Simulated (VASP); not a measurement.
Wanted: the native input for a VASP 6.6.1 run.

| Quantity | Value |
| --- | --- |
| Task | single point |
| Functional | PBEsol |
| Dispersion | D4 |
| Potentials or basis | VASP PAW PBE potentials, release 64 (Pb_d, O) |
| Cutoff | 520 eV |
| k mesh | 4 × 4 × 1 |
| Occupations | fermi-dirac, width 0.1 eV |
| Spin | no spin polarisation |
| Dipole correction | yes |
| Further INCAR settings | ALGO = Normal; EDIFF = 1e-06; NBANDS = 49; NELMDL = -8 |

The structure of PbO2 lies in POSCAR:

```
PbO2
1.0
    3.6345290000      0.0000000000      0.0000000000
    0.0000000000      3.6345290000      0.0000000000
    0.0000000000      0.0000000000     22.4250002558
Pb O
3 6
Direct
    0.0000000000      0.0000000000      0.3567447005
    0.5000000000      0.5000000000      0.4713489401
    0.0000000000      1.0000000000      0.5859531797
    0.0000000000      0.5000000000      0.4140468203
    0.5000000000      0.0000000000      0.4140468203
    0.5000000000      1.0000000000      0.5286510599
    0.0000000000      0.5000000000      0.5286510599
    0.0000000000      0.5000000000      0.6432552995
    0.5000000000      1.0000000000      0.6432552995
```

These files were run (other wordings do the same):

INCAR

```
SYSTEM = PbO2
  PREC = Accurate
  ENCUT = 520
  EDIFF = 1E-6
  ISMEAR = -1
  SIGMA = 0.1
  LREAL = .FALSE.
  LASPH = .TRUE.
  NELM = 120
  ALGO = Normal
  ISIF = 2
  LWAVE = .FALSE.
  LCHARG = .FALSE.
  LDIPOL = .TRUE.
  IDIPOL = 3
  DIPOL = 0.5 0.5 0.510
  GGA = PS
  IVDW = 13
  NBANDS = 49
  GGA_COMPAT = .FALSE.
  NELMDL = -8
```

KPOINTS

```
regular mesh
0
G
  4 4 1
  0 0 0
```

Potentials or basis: VASP PAW PBE potentials, release 64 (Pb_d, O).

Run with:

```sh
$ cat potpaw_PBE.64/Pb_d/POTCAR potpaw_PBE.64/O/POTCAR > POTCAR
$ mpirun -np 1 vasp_std > vasp.out
```

It gave:

```json
{"Largest force": "1.698 eV/Å", "Band gap on the k mesh": "zero (bands 39 and 40 overlap by 0.76 eV)", "Dispersion energy per atom": "-0.123 eV"}
```

Caveat: the k points lie up to 0.43 Å⁻¹ apart, too coarse for converged energies and pressures of a metal; the PAW data sets were made with another functional, which shifts forces and pressure a little; spin-orbit coupling is left out, which moves the levels of the heavy elements.

Run time: 6.5 min on 1 thread of Intel Xeon 8481C, with other jobs on the host, peak memory 0.37 GiB.
